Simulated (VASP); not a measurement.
# ScHO2 (P1) in VASP: single point with PBEsol

Aim: the single point of ScHO2 with PBEsol.

Everything below comes from runs of VASP 6.6.1. Logs are shortened: lines on timing, memory, paths and dates and some standing lists are left out, and cuts for length are marked.

## (1) The cell of the first run

The typed cell holds 4 atoms: a = 4.900 Å, b = 4.900 Å, c = 4.900 Å, α = 38.52°, β = 38.52°, γ = 38.52°.

## (2) Single point, PBEsol (atom 2 (H) moved by (-0.300, +0.000) A along [1 1 0] and z)

INCAR reads:

```
ALGO     = Normal         # electronic algorithm
EDIFF    = 1E-7           # SCF threshold, eV
ENCUT    = 520            # plane-wave cutoff, eV
GGA      = PS             # functional
ISIF     = 2              # what is computed and relaxed
ISMEAR   = 0              # smearing method
LASPH    = True           # aspherical terms in the spheres
LCHARG   = False          # write CHGCAR
LREAL    = False          # projectors in reciprocal space
LWAVE    = False          # write WAVECAR
NBANDS   = 20             # bands
NELM     = 100            # most SCF steps
PREC     = Accurate       # precision mode
SIGMA    = 0.05           # smearing width, eV
```

KPOINTS reads:

```
k-points
0
Gamma
  9 9 9
```

POSCAR reads:

```
ScHO2
1.0
    1.6165890435      0.9333381194      4.5309241552
   -1.6165890435      0.9333381194      4.5309241552
    0.0000000000     -1.8666762389      4.5309241552
Sc H O
1 1 2
Direct
    0.0000000000      0.0000000000      0.0000000000
    0.3965084779      0.5277304698      0.5757610523
    0.5897010000      0.5897010000      0.5897010000
    0.4102990000      0.4102990000      0.4102990000
```

Potentials or basis: VASP PAW PBE potentials, release 64 (Sc_sv, H, O).

Run with:

```sh
> cat potpaw_PBE.64/Sc_sv/POTCAR potpaw_PBE.64/H/POTCAR potpaw_PBE.64/O/POTCAR > POTCAR
> mpirun -np 1 vasp_std > vasp.out
```

OUTCAR:

```text
EDIFF = 1E-7
   ENCUT = 520
   GGA = PS
   ISIF = 2
   ISMEAR = 0
   LASPH = True
   LREAL = False
   NELM = 100
   PREC = Accurate

 ion  position               nearest neighbor table
   1  0.000  0.000  0.000-   3 2.14   4 2.14   3 2.14   3 2.14   4 2.14   4 2.14
   2  0.397  0.528  0.576-   3 1.26   4 1.26
   3  0.590  0.590  0.590-   2 1.26   1 2.14   1 2.14   1 2.14
   4  0.410  0.410  0.410-   2 1.26   1 2.14   1 2.14   1 2.14

  LATTYP: Found a trigonal (rhomboedric) cell.
 ALAT       =     4.9003830341
 COS(alpha) =     0.7823447222

  Lattice vectors:

 A1 = (   1.6165890435,   0.9333381194,   4.5309241552)
 A2 = (  -1.6165890435,   0.9333381194,   4.5309241552)
 A3 = (   0.0000000000,  -1.8666762389,   4.5309241552)

Analysis of symmetry for initial positions (statically):
=====================================================================
 Subroutine PRICEL returns:
 Original cell was already a primitive cell.

 Routine SETGRP: Setting up the symmetry group for a
 trigonal (rhombohedral) supercell.

 Subroutine GETGRP returns: Found  1 space group operations
 (whereof  1 operations were pure point group operations)
 out of a pool of 12 trial point group operations.

The static configuration has the point symmetry C_1 .

Analysis of symmetry for dynamics (positions and initial velocities):
=====================================================================
 Subroutine PRICEL returns:
 Original cell was already a primitive cell.

 Routine SETGRP: Setting up the symmetry group for a
 trigonal (rhombohedral) supercell.

 Subroutine GETGRP returns: Found  1 space group operations
 (whereof  1 operations were pure point group operations)
 out of a pool of 12 trial point group operations.

The dynamic configuration has the point symmetry C_1 .

 Subroutine INISYM returns: Found  1 space group operations
 (whereof  1 operations are pure point group operations),
 and found     1 'primitive' translations

----------------------------------------------------------------------------------------

                                     Primitive cell

  volume of cell :      41.0182

  direct lattice vectors                    reciprocal lattice vectors
     1.616589044  0.933338119  4.530924155     0.309293201  0.178570513  0.073568509
    -1.616589044  0.933338119  4.530924155    -0.309293201  0.178570513  0.073568509
[... 87 lines left out ...]
   ENCUT  =  520.0 eV  38.22 Ry    6.18 a.u.   9.11  9.11  9.11*2*pi/ulx,y,z
   NELM   =    100;   NELMIN=  2; NELMDL= -5     # of ELM steps
   EDIFF  = 0.1E-06   stopping-criterion for ELM
   LREAL  =      F    real-space projection
   EDIFFG = 0.1E-05   stopping-criterion for IOM
   NSW    =      0    number of steps for IOM
   IBRION =     -1    ionic relax: 0-MD 1-quasi-New 2-CG
   NFREE  =      0    steps in history (QN), initial steepest desc. (CG)
   ISIF   =      2    stress and relaxation
   ISYM   =      2    0-nonsym 1-usesym 2-fastsym
   POTIM  = 0.5000    time-step for ionic-motion
   TEBEG  =    0.0;   TEEND  =   0.0 temperature during run
   PSTRESS=    0.0 pullay stress
   NELECT =      24.0000    total number of electrons
   NUPDOWN=      -1.0000    fix difference up-down
   EMIN   =  10.00;   EMAX   =-10.00  energy-range for DOS
   EFERMI =   0.00;   METHOD = LEGACY
   ISMEAR =     0;   SIGMA  =   0.05  broadening in eV -4-tet -1-fermi 0-gaus
   EFERMI_NEDOS =   21; number of points for ismear=-14 and -15
   IALGO  =     38    algorithm
   IMIX   =      4    mixing-type and parameters
     AMIX     =   0.40;   BMIX     =  1.00
     AMIX_MAG =   1.60;   BMIX_MAG =  1.00
  volume/ion in A,a.u.               =      10.25        69.20
  Fermi-wavevector in a.u.,A,eV,Ry     =   1.369261  2.587529 25.509246  1.874877
  Thomas-Fermi vector in A             =   2.495152
   LORBIT       =      0    0 simple, 1 ext, 2 COOP (PROOUT), +10 PAW based schemes
   GGA     = PS    functional components
   LHFCALC =     F    Hartree Fock is set to
   AEXX    =    0.0000 exact exchange contribution
   IVDW    =     0    specifies the selected vdW correction
   LEPSILON=     F    determine dielectric tensor
   LRPA    =     F    only Hartree local field effects (RPA)
 non-spin polarized calculation
 Gauss-broadening in eV      SIGMA  =   0.05
  energy-cutoff  :      520.00
  volume of cell :       41.02
 maximum number of plane-waves:      1122
   NGX = 19   NGY = 19   NGZ = 19

 number of electron      24.0000002 magnetization

 Free energy of the ion-electron system (eV)
  ---------------------------------------------------
  ext. energy  EPLUGINS =         0.00000000
  ---------------------------------------------------
  free energy    TOTEN  =       -30.61837752 eV

  energy without entropy =      -30.61837752  energy(sigma->0) =      -30.61837752

 E-fermi :   1.6556     XC(G=0): -10.4201

 val. band max:        1.4023567517   @ k =  -0.0000  -0.1111   0.1111
 cond. band min:       5.2388157230   @ k =  -0.0000   0.4444   0.4444
 fundamental gap:      3.8364589713
 Fermi energy:         1.6556082967

 k-point     1 :       0.0000    0.0000    0.0000
  band No.  band energies     occupation
      1     -45.8755      2.00000
      2     -24.7430      2.00000
      3     -24.3943      2.00000
      4     -24.3932      2.00000
      5     -16.1490      2.00000
      6     -13.9808      2.00000
[... 541 lines left out ...]
     19      13.4698      0.00000
     20      14.6398      0.00000

 [... further k-points ...]

------------------------ aborting loop because EDIFF is reached ----------------------------------------

  FORCE on cell =-STRESS in cart. coord.  units (eV):
  Direction    XX          YY          ZZ          XY          YZ          ZX
  --------------------------------------------------------------------------------------
  -------------------------------------------------------------------------------------
  Total       -1.4986758     -1.5017379     -1.7035934     -0.3290056      0.0000974     -0.0597818
  in kB      -58.5385030    -58.6581057    -66.5426125    -12.8510063      0.0038029     -2.3350863
  external PRESSURE =     -61.2464070 kB  Pullay stress =       0.0000000 kB

 VOLUME and BASIS-vectors are now :
 -----------------------------------------------------------------------------
  energy-cutoff  :      520.00
  volume of cell :       41.02
      direct lattice vectors                 reciprocal lattice vectors
     1.616589044  0.933338119  4.530924155     0.309293201  0.178570513  0.073568509
    -1.616589044  0.933338119  4.530924155    -0.309293201  0.178570513  0.073568509
     0.000000000 -1.866676239  4.530924155     0.000000000 -0.357141026  0.073568509

 POSITION                                       TOTAL-FORCE (eV/Angst)
 -----------------------------------------------------------------------------------
      0.00000      0.00000      0.00000        -0.043883     -0.043828      0.007946
     -0.21213     -0.21213      6.79639         1.153819      1.153663     -0.003766
      0.00000     -0.00000      8.01567        -0.553140     -0.555091     -0.058584
      0.00000     -0.00000      5.57710        -0.556796     -0.554744      0.054404
 -----------------------------------------------------------------------------------
    total drift:                               -0.000025     -0.000027      0.000006

  FREE ENERGIE OF THE ION-ELECTRON SYSTEM (eV)
  ---------------------------------------------------
  free  energy   TOTEN  =       -30.6183775165 eV

  energy  without entropy=      -30.6183775165  energy(sigma->0) =      -30.61837752
```

It took 3.8 min on 1 thread of Intel Xeon 6975P-C (Granite Rapids), shared host; peak memory 0.42 GiB.

What came out:

| Item | Value |
| --- | --- |
| Free energy | -30.6184 eV |
| Pressure | -6.1 GPa |
| Largest force | 1.632 eV/Å |
| Band gap on the k mesh | 3.84 eV (least direct gap 4.29 eV) |

Forces on the atoms (eV/Å):
```
Sc  -0.044 -0.044  0.008
H    1.154  1.154 -0.004
O   -0.553 -0.555 -0.059
O   -0.557 -0.555  0.054
```

Stress tensor (GPa, compression positive):
```
-5.85 -1.29 -0.23
-1.29 -5.87  0.00
-0.23  0.00 -6.65
```

Caveat: the cell differs from its parent crystal (atom 2 (H) moved by (-0.300, +0.000) A along [1 1 0] and z); the cell stands under tension; the PAW data sets were made with another functional, which shifts forces and pressure a little.
